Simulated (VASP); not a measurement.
# CoO (P1) in VASP: single point with PBE+U

Aim: the single point of CoO with PBE+U.

All numbers are computed with VASP 6.6.1; they aren't measurements. Logs are shortened: lines on timing, memory, paths and dates and some standing lists are left out, and cuts for length are marked.

### 1 The cell of the first run

The typed cell holds 4 atoms: a = 5.217 Å, b = 5.217 Å, c = 5.217 Å, α = 33.56°, β = 33.56°, γ = 33.56°.

### 2 Single point, PBE+U, collinear spin, antiferromagnetic start

Input file INCAR:

```
SYSTEM = CoO
ALGO = Normal
EDIFF = 1E-6
ENCUT = 600
GGA = PE
GGA_COMPAT = .FALSE.
ISIF = 2
ISMEAR = -1
ISPIN = 2
LASPH = .TRUE.
LCHARG = .FALSE.
LDAU = .TRUE.
LDAUJ = 0 0
LDAUL = 2 -1
LDAUPRINT = 1
LDAUTYPE = 2
LDAUU = 6 0
LMAXMIX = 4
LORBIT = 11
LREAL = .FALSE.
LWAVE = .FALSE.
MAGMOM = 0.91 -0.92 0 0
NBANDS = 27
NELM = 200
PREC = Accurate
SIGMA = 0.1
```

Input file KPOINTS:

```
k-points
0
G
  2 2 2
  0 0 0
```

Input file POSCAR:

```
CoO
1.0
    4.2600000000      2.1300000000      2.1300000000
    2.1300000000      4.2600000000      2.1300000000
    2.1300000000      2.1300000000      4.2600000000
Co O
2 2
Direct
    0.0076429600      0.0068835500      0.0045940700
    0.5028217300      0.5027714100      0.4945857400
    0.2543669500      0.2469978100      0.2541413500
    0.7421799100      0.7446618400      0.7465167700
```

Potentials or basis: VASP PAW PBE potentials, release 64 (Co, O).

Launch:

```sh
$ cat potpaw_PBE.64/Co/POTCAR potpaw_PBE.64/O/POTCAR > POTCAR
$ mpirun -np 1 vasp_std > vasp.out
```

OUTCAR:

```text
SYSTEM = CoO
   EDIFF = 1E-6
   ENCUT = 600
   GGA = PE
   ISIF = 2
   ISMEAR = -1
   ISPIN = 2
   LASPH = .TRUE.
   LORBIT = 11
   LREAL = .FALSE.
   NELM = 200
   PREC = Accurate

 ion  position               nearest neighbor table
   1  0.008  0.007  0.005-   4 2.03   4 2.03   4 2.04   3 2.16   3 2.17   3 2.18   2 2.93   2 2.93
                             2 2.94   2 3.08   2 3.09   2 3.09
   2  0.503  0.503  0.495-   3 2.13   3 2.14   3 2.16   4 2.16   4 2.18   4 2.19   1 2.93   1 2.93
                             1 2.94   1 3.08   1 3.09   1 3.09
   3  0.254  0.247  0.254-   2 2.13   2 2.14   1 2.16   2 2.16   1 2.17   1 2.18
   4  0.742  0.745  0.747-   1 2.03   1 2.03   1 2.04   2 2.16   2 2.18   2 2.19

  LATTYP: Found a trigonal (rhomboedric) cell.
 ALAT       =     5.2174131521
 COS(alpha) =     0.8333333333

  Lattice vectors:

 A1 = (   4.2600000000,   2.1300000000,   2.1300000000)
 A2 = (   2.1300000000,   4.2600000000,   2.1300000000)
 A3 = (   2.1300000000,   2.1300000000,   4.2600000000)

Analysis of symmetry for initial positions (statically):
=====================================================================
 Subroutine PRICEL returns:
 Original cell was already a primitive cell.

 Routine SETGRP: Setting up the symmetry group for a
 trigonal (rhombohedral) supercell.

 Subroutine GETGRP returns: Found  1 space group operations
 (whereof  1 operations were pure point group operations)
 out of a pool of 12 trial point group operations.

The static configuration has the point symmetry C_1 .

Analysis of symmetry for dynamics (positions and initial velocities):
=====================================================================
 Subroutine PRICEL returns:
 Original cell was already a primitive cell.

 Routine SETGRP: Setting up the symmetry group for a
 trigonal (rhombohedral) supercell.

 Subroutine GETGRP returns: Found  1 space group operations
 (whereof  1 operations were pure point group operations)
 out of a pool of 12 trial point group operations.

The dynamic configuration has the point symmetry C_1 .

Analysis of structural, dynamic, and magnetic symmetry:
=====================================================================
 Subroutine PRICEL returns:
 Original cell was already a primitive cell.

 Routine SETGRP: Setting up the symmetry group for a
 trigonal (rhombohedral) supercell.

 Subroutine GETGRP returns: Found  1 space group operations
 (whereof  1 operations were pure point group operations)
 out of a pool of 12 trial point group operations.

The overall configuration has the point symmetry C_1 .

 Subroutine INISYM returns: Found  1 space group operations
 (whereof  1 operations are pure point group operations),
 and found     1 'primitive' translations

----------------------------------------------------------------------------------------

                                     Primitive cell

  volume of cell :      38.6544

  direct lattice vectors                    reciprocal lattice vectors
     4.260000000  2.130000000  2.130000000     0.352112676 -0.117370892 -0.117370892
     2.130000000  4.260000000  2.130000000    -0.117370892  0.352112676 -0.117370892
     2.130000000  2.130000000  4.260000000    -0.117370892 -0.117370892  0.352112676

  length of vectors
     5.217413152  5.217413152  5.217413152     0.389275210  0.389275210  0.389275210

  position of ions in fractional coordinates (direct lattice)
     0.007642960  0.006883550  0.004594070
     0.502821730  0.502771410  0.494585740
     0.254366950  0.246997810  0.254141350
     0.742179910  0.744661840  0.746516770

  ion indices of the primitive-cell ions
   primitive index   ion index
                 1           1
                 2           2
                 3           3
                 4           4

----------------------------------------------------------------------------------------

 KPOINTS: k-points

Automatic generation of k-mesh.
 Grid dimensions read from file:
 generate k-points for:    2    2    2

 Generating k-lattice:

  Cartesian coordinates                     Fractional coordinates (reciprocal lattice)
[... 76 lines left out ...]
   LEPSILON=     F    determine dielectric tensor
   LRPA    =     F    only Hartree local field effects (RPA)
 spin polarized calculation
  energy-cutoff  :      600.00
  volume of cell :       38.65
 maximum number of plane-waves:      1298
 NGX is ok and might be reduce to    42

 number of electron      29.9999998 magnetization      -0.0001662

atom =   1  type =  1  l = 2

 onsite density matrix

spin component  1

  0.9777 -0.0020  0.0012  0.0004  0.0004
 -0.0020  0.9771 -0.0004 -0.0012  0.0014
  0.0012 -0.0004  1.0289 -0.0009 -0.0001
  0.0004 -0.0012 -0.0009  0.9768 -0.0006
  0.0004  0.0014 -0.0001 -0.0006  1.0297

spin component  2

  0.4955  0.4669  0.0054 -0.0499 -0.0256
  0.4669  0.5006 -0.0124  0.0291 -0.0400
  0.0054 -0.0124  0.1585 -0.1156  0.0313
 -0.0499  0.0291 -0.1156  0.9038 -0.2019
 -0.0256 -0.0400  0.0313 -0.2019  0.1994

 occupancies and eigenvectors

  o =  0.0273  v =  0.0000  0.0000  0.0000  0.0000  0.0000 -0.7081  0.7014  0.0451 -0.0633 -0.0246      0.0000  0.0000  0.0000  0.0000  0.0000  0.0000  0.0000  0.0000  0.0000  0.0000
  o =  0.1410  v =  0.0000  0.0000  0.0000  0.0000  0.0000  0.0306 -0.0207  0.9883  0.1448 -0.0296      0.0000  0.0000  0.0000  0.0000  0.0000  0.0000  0.0000  0.0000  0.0000  0.0000
  o =  0.1429  v =  0.0000  0.0000  0.0000  0.0000  0.0000  0.0129  0.0703 -0.0072  0.2531  0.9648      0.0000  0.0000  0.0000  0.0000  0.0000  0.0000  0.0000  0.0000  0.0000  0.0000
  o =  0.9677  v =  0.0000  0.0000  0.0000  0.0000  0.0000 -0.6933 -0.7076  0.0242 -0.1020  0.0878      0.0000  0.0000  0.0000  0.0000  0.0000  0.0000  0.0000  0.0000  0.0000  0.0000
  o =  0.9750  v =  0.5181  0.7566  0.0010  0.3986 -0.0183  0.0000  0.0000  0.0000  0.0000  0.0000      0.0000  0.0000  0.0000  0.0000  0.0000  0.0000  0.0000  0.0000  0.0000  0.0000
  o =  0.9767  v =  0.5160  0.0946 -0.0249 -0.8509 -0.0162  0.0000  0.0000  0.0000  0.0000  0.0000      0.0000  0.0000  0.0000  0.0000  0.0000  0.0000  0.0000  0.0000  0.0000  0.0000
  o =  0.9788  v =  0.0000  0.0000  0.0000  0.0000  0.0000  0.1299  0.0448  0.1433 -0.9490  0.2450      0.0000  0.0000  0.0000  0.0000  0.0000  0.0000  0.0000  0.0000  0.0000  0.0000
  o =  0.9798  v =  0.6818 -0.6464 -0.0159  0.3417  0.0173  0.0000  0.0000  0.0000  0.0000  0.0000      0.0000  0.0000  0.0000  0.0000  0.0000  0.0000  0.0000  0.0000  0.0000  0.0000
  o =  1.0290  v = -0.0239  0.0040 -0.9849  0.0180 -0.1704  0.0000  0.0000  0.0000  0.0000  0.0000      0.0000  0.0000  0.0000  0.0000  0.0000  0.0000  0.0000  0.0000  0.0000  0.0000
  o =  1.0297  v =  0.0020  0.0277 -0.1705 -0.0095  0.9849  0.0000  0.0000  0.0000  0.0000  0.0000      0.0000  0.0000  0.0000  0.0000  0.0000  0.0000  0.0000  0.0000  0.0000  0.0000

atom =   2  type =  1  l = 2

 onsite density matrix

spin component  1

  0.6328 -0.2872 -0.1599 -0.3041  0.0033
 -0.2872  0.6329  0.0831 -0.3027 -0.1395
 -0.1599  0.0831  0.1778  0.0733 -0.0029
 -0.3041 -0.3027  0.0733  0.6105  0.1289
  0.0033 -0.1395 -0.0029  0.1289  0.1752

spin component  2

  0.9752  0.0012  0.0000  0.0009 -0.0003
  0.0012  0.9752 -0.0002  0.0009 -0.0002
  0.0000 -0.0002  1.0181 -0.0004  0.0005
  0.0009  0.0009 -0.0004  0.9765 -0.0008
 -0.0003 -0.0002  0.0005 -0.0008  1.0181

 occupancies and eigenvectors

  o =  0.0290  v = -0.5699 -0.5695 -0.0027 -0.5923 -0.0082  0.0000  0.0000  0.0000  0.0000  0.0000      0.0000  0.0000  0.0000  0.0000  0.0000  0.0000  0.0000  0.0000  0.0000  0.0000
  o =  0.1292  v =  0.1305 -0.1938  0.6133  0.0684 -0.7514  0.0000  0.0000  0.0000  0.0000  0.0000      0.0000  0.0000  0.0000  0.0000  0.0000  0.0000  0.0000  0.0000  0.0000  0.0000
  o =  0.1306  v = -0.1442 -0.0244 -0.7530  0.1741 -0.6175  0.0000  0.0000  0.0000  0.0000  0.0000      0.0000  0.0000  0.0000  0.0000  0.0000  0.0000  0.0000  0.0000  0.0000  0.0000
  o =  0.9700  v =  0.3973  0.4208 -0.1078 -0.7835 -0.1989  0.0000  0.0000  0.0000  0.0000  0.0000      0.0000  0.0000  0.0000  0.0000  0.0000  0.0000  0.0000  0.0000  0.0000  0.0000
  o =  0.9703  v = -0.6925  0.6786  0.2127  0.0146 -0.1203  0.0000  0.0000  0.0000  0.0000  0.0000      0.0000  0.0000  0.0000  0.0000  0.0000  0.0000  0.0000  0.0000  0.0000  0.0000
  o =  0.9740  v =  0.0000  0.0000  0.0000  0.0000  0.0000 -0.7088  0.7054  0.0034  0.0025 -0.0022      0.0000  0.0000  0.0000  0.0000  0.0000  0.0000  0.0000  0.0000  0.0000  0.0000
  o =  0.9751  v =  0.0000  0.0000  0.0000  0.0000  0.0000 -0.5138 -0.5187  0.0042  0.6833  0.0061      0.0000  0.0000  0.0000  0.0000  0.0000  0.0000  0.0000  0.0000  0.0000  0.0000
  o =  0.9777  v =  0.0000  0.0000  0.0000  0.0000  0.0000 -0.4833 -0.4831 -0.0083 -0.7298 -0.0213      0.0000  0.0000  0.0000  0.0000  0.0000  0.0000  0.0000  0.0000  0.0000  0.0000
  o =  1.0176  v =  0.0000  0.0000  0.0000  0.0000  0.0000  0.0065  0.0009  0.7094  0.0075 -0.7047      0.0000  0.0000  0.0000  0.0000  0.0000  0.0000  0.0000  0.0000  0.0000  0.0000
  o =  1.0186  v =  0.0000  0.0000  0.0000  0.0000  0.0000 -0.0058 -0.0070  0.7047 -0.0203  0.7091      0.0000  0.0000  0.0000  0.0000  0.0000  0.0000  0.0000  0.0000  0.0000  0.0000

 number of electron      29.9999998 magnetization       0.0003028

 Free energy of the ion-electron system (eV)
  ---------------------------------------------------
  ext. energy  EPLUGINS =         0.00000000
  ---------------------------------------------------
  free energy    TOTEN  =       -22.49939012 eV

  energy without entropy =      -22.49938861  energy(sigma->0) =      -22.49938937

 E-fermi :   8.0064     XC(G=0): -12.2924

 val. band max:        6.6293713575   @ k =   0.5000   0.5000   0.5000
 cond. band min:       9.3001422897   @ k =   0.0000   0.0000   0.0000
 fundamental gap:      2.6707709321
 Fermi energy:         8.0063933571

 spin component 1

 k-point     1 :       0.0000    0.0000    0.0000
  band No.  band energies     occupation
      1     -11.7556      1.00000
      2     -10.2496      1.00000
      3      -0.0842      1.00000
      4       0.4260      1.00000
      5       0.4855      1.00000
      6       1.5130      1.00000
[... 229 lines left out ...]
     26      23.7418      0.00000
     27      27.6489      0.00000
 Fermi energy:         8.0063933571

 spin component 2

 k-point     1 :       0.0000    0.0000    0.0000
  band No.  band energies     occupation
      1     -11.7289      1.00000
      2     -10.2604      1.00000
      3      -0.5963      1.00000
      4       0.5313      1.00000
      5       0.6111      1.00000
      6       1.8095      1.00000
[... 229 lines left out ...]
     26      24.1691      0.00000
     27      27.1661      0.00000

------------------------ aborting loop because EDIFF is reached ----------------------------------------

  FORCE on cell =-STRESS in cart. coord.  units (eV):
  Direction    XX          YY          ZZ          XY          YZ          ZX
  --------------------------------------------------------------------------------------
  -------------------------------------------------------------------------------------
  Total        1.0540919      0.8339816      0.9209470     -0.9858760     -0.9768336     -0.9019820
  in kB       43.6908275     34.5675232     38.1721306    -40.8633582    -40.4885642    -37.3860546
  external PRESSURE =      38.8101605 kB  Pullay stress =       0.0000000 kB

 VOLUME and BASIS-vectors are now :
 -----------------------------------------------------------------------------
  energy-cutoff  :      600.00
  volume of cell :       38.65
      direct lattice vectors                 reciprocal lattice vectors
     4.260000000  2.130000000  2.130000000     0.352112676 -0.117370892 -0.117370892
     2.130000000  4.260000000  2.130000000    -0.117370892  0.352112676 -0.117370892
     2.130000000  2.130000000  4.260000000    -0.117370892 -0.117370892  0.352112676

 POSITION                                       TOTAL-FORCE (eV/Angst)
 -----------------------------------------------------------------------------------
      0.05701      0.05539      0.05051        -0.952465     -0.816038     -0.849672
      4.26639      4.26628      4.24885         0.333415      0.297783      0.445745
      2.15103      2.13533      2.15055        -0.330303     -0.233276     -0.384765
      6.33790      6.34318      6.34713         0.949353      0.751531      0.788692
 -----------------------------------------------------------------------------------
    total drift:                                0.000073     -0.000139     -0.000022

  FREE ENERGIE OF THE ION-ELECTRON SYSTEM (eV)
  ---------------------------------------------------
  free  energy   TOTEN  =       -22.4993901179 eV

  energy  without entropy=      -22.4993886141  energy(sigma->0) =      -22.49938937

 total charge

# of ion       s       p       d       tot
------------------------------------------
    1        0.292   0.401   7.220   7.913
    2        0.271   0.343   7.167   7.781
    3        1.533   3.489   0.000   5.022
    4        1.532   3.525   0.000   5.058
--------------------------------------------------
tot          3.628   7.759  14.387  25.773

 magnetization (x)

# of ion       s       p       d       tot
------------------------------------------
    1        0.017   0.007   2.728   2.753
    2       -0.017  -0.005  -2.731  -2.752
    3        0.001  -0.017   0.000  -0.015
    4        0.001   0.015   0.000   0.016
--------------------------------------------------
tot          0.002   0.001  -0.002   0.001
```

Run time: 3.2 min. Hardware: 1 thread of Intel Xeon (Emerald Rapids), shared host; peak memory 0.32 GiB.

What came out:

* Free energy: -22.4994 eV
* Pressure: 3.9 GPa
* Largest force: 1.515 eV/Å
* Band gap on the k mesh: 2.67 eV
* Net moment: 0.00 μB per cell
* Site moments: Co +2.75, -2.75; O -0.01, +0.02 μB
* Valence electrons inside the program's atomic spheres: Co 7.91, 7.78; O 5.02, 5.06

Forces on the atoms (eV/Å):
```
Co  -0.952 -0.816 -0.850
Co   0.333  0.298  0.446
O   -0.330 -0.233 -0.385
O    0.949  0.752  0.789
```

Levels at points of the mesh, in eV from the valence-band top:
Spin up:
```tsv
k point	band 13	band 14	band 15	band 16	band 17	band 18
(0.00, 0.00, 0.00)	-1.02	-0.77	-0.74	2.71	3.70	4.56
(0.50, 0.00, 0.00)	-1.15	-1.09	-0.49	4.05	4.54	4.56
(0.00, 0.50, 0.00)	-1.12	-1.08	-0.46	4.01	4.53	4.57
(0.00, 0.00, 0.50)	-1.14	-1.09	-0.49	4.05	4.54	4.57
(0.50, 0.50, 0.00)	-1.89	-0.72	-0.10	4.02	4.75	4.85
(0.50, 0.00, 0.50)	-1.74	-0.76	-0.05	3.99	4.73	4.86
(0.00, 0.50, 0.50)	-1.92	-0.71	-0.11	4.02	4.75	4.84
(0.50, 0.50, 0.50)	-1.73	-0.02	0.00	3.39	4.42	4.46
```
Spin down:
| k point | band 11 | band 12 | band 13 | band 14 | band 15 | band 16 | band 17 | band 18 | band 19 | band 20 |
| --- | --- | --- | --- | --- | --- | --- | --- | --- | --- | --- |
| (0.00, 0.00, 0.00) | -1.59 | -1.06 | -0.94 | -0.71 | -0.15 | 2.67 | 4.01 | 4.80 | 5.31 | 6.64 |
| (0.50, 0.00, 0.00) | -2.66 | -1.64 | -1.54 | -1.48 | -0.82 | 4.05 | 4.94 | 5.14 | 8.29 | 8.81 |
| (0.00, 0.50, 0.00) | -2.51 | -1.51 | -1.19 | -1.02 | -0.81 | 4.42 | 4.67 | 5.30 | 8.29 | 8.89 |
| (0.00, 0.00, 0.50) | -2.70 | -1.53 | -1.49 | -1.43 | -0.81 | 4.03 | 4.95 | 5.14 | 8.29 | 8.83 |
| (0.50, 0.50, 0.00) | -2.46 | -2.07 | -1.59 | -0.87 | -0.54 | 4.04 | 5.12 | 5.40 | 6.65 | 7.46 |
| (0.50, 0.00, 0.50) | -2.46 | -2.26 | -1.24 | -0.93 | -0.12 | 4.66 | 4.86 | 5.48 | 6.62 | 7.41 |
| (0.00, 0.50, 0.50) | -2.47 | -2.05 | -1.63 | -0.90 | -0.62 | 4.05 | 5.10 | 5.41 | 6.67 | 7.46 |
| (0.50, 0.50, 0.50) | -2.15 | -1.36 | -0.59 | -0.23 | -0.22 | 3.98 | 4.62 | 5.12 | 5.19 | 5.79 |

Eigenvalues of the final occupation matrices:
```csv
site,spin,trace,eigenvalues
site 1 d,1,4.99,0.98 0.98 0.98 1.03 1.03
site 1 d,2,2.26,0.03 0.14 0.14 0.97 0.98
site 2 d,1,2.23,0.03 0.13 0.13 0.97 0.97
site 2 d,2,4.96,0.97 0.98 0.98 1.02 1.02
```

Caveat: the k points lie up to 1.22 Å⁻¹ apart; forces of over 1 eV/Å act on the atoms, so gaps and moduli don't describe the material at rest. The state reached can hang on the start; a lower one may exist.
